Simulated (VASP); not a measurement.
# SnGeH in VASP: relaxation of the atoms with PBE+D3(BJ)

Aim: the relaxation of the atoms of SnGeH with PBE+D3(BJ).

Everything below comes from runs of VASP 6.6.1. Logs are shortened: lines on timing, memory, paths and dates and some standing lists are left out, and cuts for length are marked.

## Step 1: The cell of the first run

The cell holds a slab with vacuum, 3 atoms: a = 4.338 Å, b = 4.338 Å, c = 16.277 Å, α = 90.00°, β = 90.00°, γ = 120.00°.

## Step 2: Relaxation of the atoms, PBE+D3(BJ), collinear spin

INCAR

```
  ALGO = Normal
  DIPOL = 0.5 0.5 0.252
  EDIFF = 1E-7
  EDIFFG = -0.025
  ENCUT = 450
  GGA = PE
  GGA_COMPAT = False
  IBRION = 2
  IDIPOL = 3
  ISIF = 2
  ISMEAR = 0
  ISPIN = 2
  IVDW = 12
  LASPH = True
  LCHARG = False
  LDIPOL = True
  LORBIT = 11
  LREAL = False
  LWAVE = False
  MAGMOM = 0 0 1
  NELM = 200
  NELMDL = -8
  NELMIN = 4
  NSW = 36
  PREC = Accurate
  SIGMA = 0.05
```

KPOINTS

```
k-points
0
Gamma
  6 6 1
```

POSCAR

```
SnGeH
1.0
    4.3384064002      0.0000000000      0.0000000000
   -2.1692032001      3.7571701546      0.0000000000
    0.0000000000      0.0000000000     16.2770937328
Ge Sn H
1 1 1
Selective dynamics
Direct
    0.3333333333      0.6666666667      0.2934856683  F F F
    0.6666666667      0.3333333333      0.2457441154  F F F
    1.0000000000      1.0000000000      0.2169430059  F F T
```

Potentials or basis: VASP PAW PBE potentials, release 64 (Ge_d, Sn_d, H).

Launch:

```bash
> cat potpaw_PBE.64/Ge_d/POTCAR potpaw_PBE.64/Sn_d/POTCAR potpaw_PBE.64/H/POTCAR > POTCAR
> mpirun -np 1 vasp_std > vasp.out
```

OUTCAR:

```text
EDIFF = 1E-7
   EDIFFG = -0.025
   ENCUT = 450
   GGA = PE
   IBRION = 2
   ISIF = 2
   ISMEAR = 0
   ISPIN = 2
   IVDW = 12
   LASPH = True
   LORBIT = 11
   LREAL = False
   NELM = 200
   NELMDL = -8
   NELMIN = 4
   NSW = 36
   PREC = Accurate
 IVDW          = 12

 ion  position               nearest neighbor table
   1  0.333  0.667  0.293-   2 2.62   2 2.62   2 2.62
   2  0.667  0.333  0.246-   1 2.62   1 2.62   1 2.62
   3  0.000  0.000  0.217-

  LATTYP: Found a hexagonal cell.
 ALAT       =     4.3384064002
 C/A-ratio  =     3.7518600683

  Lattice vectors:

 A1 = (   4.3384064002,   0.0000000000,   0.0000000000)
 A2 = (  -2.1692032001,   3.7571701546,   0.0000000000)
 A3 = (   0.0000000000,   0.0000000000,  16.2770937328)

Analysis of symmetry for initial positions (statically):
=====================================================================
 Subroutine PRICEL returns:
 Original cell was already a primitive cell.

 Routine SETGRP: Setting up the symmetry group for a
 hexagonal supercell.

 Subroutine GETGRP returns: Found  6 space group operations
 (whereof  6 operations were pure point group operations)
 out of a pool of 24 trial point group operations.

The static configuration has the point symmetry C_3v.

Analysis of symmetry for dynamics (positions and initial velocities):
=====================================================================
 Subroutine PRICEL returns:
 Original cell was already a primitive cell.

 Routine SETGRP: Setting up the symmetry group for a
 hexagonal supercell.

 Subroutine GETGRP returns: Found  6 space group operations
 (whereof  6 operations were pure point group operations)
 out of a pool of 24 trial point group operations.

The dynamic configuration has the point symmetry C_3v.

Analysis of constrained symmetry for selective dynamics:
=====================================================================
 Subroutine PRICEL returns:
 Original cell was already a primitive cell.

 Routine SETGRP: Setting up the symmetry group for a
 hexagonal supercell.

 Subroutine GETGRP returns: Found  6 space group operations
 (whereof  6 operations were pure point group operations)
 out of a pool of 24 trial point group operations.

The constrained configuration has the point symmetry C_3v.

Analysis of structural, dynamic, and magnetic symmetry:
=====================================================================
 Subroutine PRICEL returns:
 Original cell was already a primitive cell.

 Routine SETGRP: Setting up the symmetry group for a
 hexagonal supercell.

 Subroutine GETGRP returns: Found  6 space group operations
 (whereof  6 operations were pure point group operations)
 out of a pool of 24 trial point group operations.

The overall configuration has the point symmetry C_3v.

 Subroutine INISYM returns: Found  6 space group operations
 (whereof  6 operations are pure point group operations),
 and found     1 'primitive' translations

----------------------------------------------------------------------------------------

                                     Primitive cell

  volume of cell :     265.3188

  direct lattice vectors                    reciprocal lattice vectors
     4.338406400  0.000000000  0.000000000     0.230499383  0.133078881  0.000000000
    -2.169203200  3.757170155  0.000000000     0.000000000  0.266157762  0.000000000
     0.000000000  0.000000000 16.277093733     0.000000000  0.000000000  0.061436029

  length of vectors
     4.338406400  4.338406400 16.277093733     0.266157762  0.266157762  0.061436029

  position of ions in fractional coordinates (direct lattice)
     0.333333333  0.666666667  0.293485668
     0.666666667  0.333333333  0.245744115
     0.000000000  0.000000000  0.216943006

  ion indices of the primitive-cell ions
   primitive index   ion index
                 1           1
                 2           2
                 3           3

----------------------------------------------------------------------------------------

 KPOINTS: k-points

Automatic generation of k-mesh.
 Grid dimensions read from file:
 generate k-points for:    6    6    1

 Generating k-lattice:

  Cartesian coordinates                     Fractional coordinates (reciprocal lattice)
     0.038416564  0.022179814  0.000000000     0.166666667  0.000000000  0.000000000
     0.000000000  0.044359627  0.000000000     0.000000000  0.166666667  0.000000000
     0.000000000  0.000000000  0.061436029     0.000000000  0.000000000  1.000000000

  Length of vectors
     0.044359627  0.044359627  0.061436029

  Shift w.r.t. Gamma in fractional coordinates (k-lattice)
     0.000000000  0.000000000  0.000000000

 Subroutine IBZKPT returns following result:
 ===========================================

 Found      7 irreducible k-points:

 Following reciprocal coordinates:
            Coordinates               Weight
  0.000000  0.000000  0.000000      1.000000
  0.166667  0.000000  0.000000      6.000000
  0.333333  0.000000  0.000000      6.000000
  0.500000  0.000000  0.000000      3.000000
  0.166667  0.166667  0.000000      6.000000
  0.333333  0.166667  0.000000     12.000000
  0.333333  0.333333  0.000000      2.000000
   k-points           NKPTS =      7   k-points in BZ     NKDIM =      7   number of bands    NBANDS=     19
   number of dos      NEDOS =    301   number of ions     NIONS =      3
   total plane-waves  NPLWV = 108000
   dimension x,y,z NGX =    30 NGY =   30 NGZ =  120
   dimension x,y,z NGXF=    60 NGYF=   60 NGZF=  240
   ions per type =               1   1   1
   NGX,Y,Z   is equivalent  to a cutoff of  11.50, 11.50, 12.26 a.u.
   NGXF,Y,Z  is equivalent  to a cutoff of  22.99, 22.99, 24.51 a.u.
 SYSTEM =  unknown system
   PREC   = accura    normal or accurate (medium, high low for compatibility)
   ISTART =      0    job   : 0-new  1-cont  2-samecut
   ICHARG =      2    charge: 1-file 2-atom 10-const
   ISPIN  =      2    spin polarized calculation?
   LNONCOLLINEAR =      F non collinear calculations
   LSORBIT =      F    spin-orbit coupling
   LASPH  =      T    aspherical Exc in radial PAW
   ENCUT  =  450.0 eV  33.07 Ry    5.75 a.u.   7.50  7.50 28.15*2*pi/ulx,y,z
   NELM   =    200;   NELMIN=  4; NELMDL= -8     # of ELM steps
   EDIFF  = 0.1E-06   stopping-criterion for ELM
   LREAL  =      F    real-space projection
   EDIFFG = -.3E-01   stopping-criterion for IOM
   NSW    =     36    number of steps for IOM
   IBRION =      2    ionic relax: 0-MD 1-quasi-New 2-CG
   NFREE  =      1    steps in history (QN), initial steepest desc. (CG)
   ISIF   =      2    stress and relaxation
   ISYM   =      2    0-nonsym 1-usesym 2-fastsym
   POTIM  = 0.5000    time-step for ionic-motion
   TEBEG  =    0.0;   TEEND  =   0.0 temperature during run
   PSTRESS=    0.0 pullay stress
   NELECT =      29.0000    total number of electrons
   NUPDOWN=      -1.0000    fix difference up-down
   EMIN   =  10.00;   EMAX   =-10.00  energy-range for DOS
   EFERMI =   0.00;   METHOD = LEGACY
   ISMEAR =     0;   SIGMA  =   0.05  broadening in eV -4-tet -1-fermi 0-gaus
   EFERMI_NEDOS =   21; number of points for ismear=-14 and -15
   IALGO  =     38    algorithm
   IMIX   =      4    mixing-type and parameters
     AMIX     =   0.40;   BMIX     =  1.00
     AMIX_MAG =   1.60;   BMIX_MAG =  1.00
  volume/ion in A,a.u.               =      88.44       596.82
  Fermi-wavevector in a.u.,A,eV,Ry     =   0.782741  1.479166  8.336068  0.612684
  Thomas-Fermi vector in A             =   1.886527
   LORBIT       =     11    0 simple, 1 ext, 2 COOP (PROOUT), +10 PAW based schemes
   GGA     = PE    functional components
   LHFCALC =     F    Hartree Fock is set to
   AEXX    =    0.0000 exact exchange contribution
   IVDW    =    12    specifies the selected vdW correction
   LEPSILON=     F    determine dielectric tensor
   LRPA    =     F    only Hartree local field effects (RPA)
 conjugate gradient relaxation of ions
 spin polarized calculation
 Gauss-broadening in eV      SIGMA  =   0.05
  energy-cutoff  :      450.00
  volume of cell :      265.32
 maximum number of plane-waves:      5781
 NGX is ok and might be reduce to    30
   NGX = 15   NGY = 15   NGZ = 57

--------------------------------------- Ionic step        1  -------------------------------------------

 number of electron      28.9999999 magnetization       0.4905913

 Free energy of the ion-electron system (eV)
  ---------------------------------------------------
  ext. energy  EPLUGINS =         0.00000000
  ---------------------------------------------------
  free energy    TOTEN  =        -8.98447742 eV

  energy without entropy =       -8.97941644  energy(sigma->0) =       -8.98194693

------------------------ aborting loop EDIFF was not reached (unconverged)  ----------------------------

 Edisp (eV)   -0.41620

 E8    (eV) :    -0.1912
[... 151 lines left out ...]
  FREE ENERGIE OF THE ION-ELECTRON SYSTEM (eV)
  ---------------------------------------------------
  free  energy   TOTEN  =        -9.4399871887 eV

  energy  without entropy=       -9.4361764900  energy(sigma->0) =       -9.43808184

 dipolmoment           0.000000      0.000000     -0.000059 electrons x Angstroem

--------------------------------------- Ionic step        5  -------------------------------------------

 number of electron      28.9999999 magnetization       0.0008010

------------------------ aborting loop because EDIFF is reached ----------------------------------------
[... 169 lines left out ...]
 number of electron      28.9999999 magnetization      -0.0000000

 number of electron      28.9999999 magnetization       0.0000000

 dipolmoment           0.000000      0.000000      0.026340 electrons x Angstroem

 Free energy of the ion-electron system (eV)
  ---------------------------------------------------
  ext. energy  EPLUGINS =         0.00000000
  ---------------------------------------------------
  free energy    TOTEN  =        -9.23621620 eV

  energy without entropy =       -9.23621598  energy(sigma->0) =       -9.23621609

 E-fermi :  -2.1441     XC(G=0):  -2.8885

 val. band max:       -2.2989898506   @ k =   0.3333   0.3333   0.0000
 cond. band min:      -1.9809577521   @ k =   0.1667   0.1667   0.0000
 fundamental gap:      0.3180320984
 Fermi energy:        -2.1441039169

 spin component 1

 k-point     1 :       0.0000    0.0000    0.0000
  band No.  band energies     occupation
      1     -26.8377      1.00000
      2     -26.8377      1.00000
      3     -26.8202      1.00000
      4     -26.8146      1.00000
      5     -26.8146      1.00000
      6     -23.7240      1.00000
[... 130 lines left out ...]
      5     -26.8126      1.00000
      6     -23.7126      1.00000
[... 11 lines left out ...]
     18       2.7903      0.00000
     19       2.9055      0.00000
 Fermi energy:        -2.1441039169

 spin component 2

 k-point     1 :       0.0000    0.0000    0.0000
  band No.  band energies     occupation
      1     -26.8377      1.00000
      2     -26.8377      1.00000
      3     -26.8202      1.00000
      4     -26.8146      1.00000
      5     -26.8146      1.00000
      6     -23.7240      1.00000
[... 179 lines left out ...]
  FREE ENERGIE OF THE ION-ELECTRON SYSTEM (eV)
  ---------------------------------------------------
  free  energy   TOTEN  =        -9.6547229374 eV

  energy  without entropy=       -9.6547227190  energy(sigma->0) =       -9.65472283

 reached required accuracy - stopping structural energy minimisation

 vacuum level on the upper side and lower side of the slab         2.254         1.962

 total charge

# of ion       s       p       d       tot
------------------------------------------
    1        1.246   1.008  10.005  12.259
    2        1.241   1.028   9.990  12.258
    3        0.423   0.006   0.000   0.429
--------------------------------------------------
tot          2.910   2.042  19.995  24.946

 magnetization (x)

# of ion       s       p       d       tot
------------------------------------------
    1       -0.000   0.000  -0.000  -0.000
    2        0.000   0.000   0.000   0.000
    3        0.000   0.000   0.000   0.000
--------------------------------------------------
tot          0.000   0.000   0.000   0.000
```

It took 1.6 h on 1 thread of Intel Xeon 8259CL, shared host; peak memory 0.46 GiB.

Results:

```
Free energy                                           : -9.6547 eV
Energy gained by relaxing                             : 84.7 meV/atom
Ionic steps                                           : 9
Net moment                                            : 0.00 μB per cell
Valence electrons inside the program's atomic spheres : Ge 12.26; Sn 12.26; H 0.43
Dispersion energy per atom                            : -0.140 eV
```

The path:
| step | energy change (eV) | largest force on free atoms (eV/Å) | pressure (GPa) |
| --- | --- | --- | --- |
| 1 | 0.0000 | 0.1484 | 0.11 |
| 2 | -0.0010 | 0.1476 | 0.09 |
| 3 | -0.0173 | 0.3760 | -0.10 |
| 4 | -0.0393 | 0.3874 | 0.12 |
| 5 | -0.0709 | 0.3463 | 0.18 |
| 6 | -0.1320 | 0.3664 | 0.19 |
| 7 | -0.2261 | 0.1772 | 0.23 |
| 8 | -0.2089 | 0.2533 | 0.15 |
| 9 | -0.2540 | 0.0186 | 0.22 |

Final structure:
```cif
data_structure
_symmetry_space_group_name_H-M 'P 1'
_symmetry_Int_Tables_number 1
_cell_length_a 4.3384
_cell_length_b 4.3384
_cell_length_c 16.2771
_cell_angle_alpha 90.000
_cell_angle_beta 90.000
_cell_angle_gamma 120.000
_cell_volume 265.32
loop_
_atom_site_label
_atom_site_type_symbol
_atom_site_fract_x
_atom_site_fract_y
_atom_site_fract_z
_atom_site_occupancy
Ge1 Ge 0.33333 0.66667 0.29349 1
Sn1 Sn 0.66667 0.33333 0.24574 1
H1 H 0.00000 0.00000 0.27566 1
```

Levels at points of the mesh, in eV from the Fermi level:
Spin up:
```tsv
k point	band 11	band 12	band 13	band 14	band 15	band 16	band 17	band 18	band 19
(0.00, 0.00, 0.00)	-10.97	-3.65	-0.95	-0.68	-0.68	0.42	2.00	2.85	2.85
(0.50, 0.00, 0.00)	-8.96	-7.51	-2.78	-2.20	-0.52	0.34	4.56	5.33	6.03
```
Spin down:
```
           k point  band 12  band 13  band 14  band 15  band 16  band 17  band 18  band 19
(0.00, 0.00, 0.00)    -3.65    -0.95    -0.68    -0.68     0.42     2.00     2.85     2.85
(0.50, 0.00, 0.00)    -7.51    -2.78    -2.20    -0.52     0.34     4.56     5.33     6.03
```

Caveat: spin-orbit coupling is left out, which moves the levels of the heavy elements.
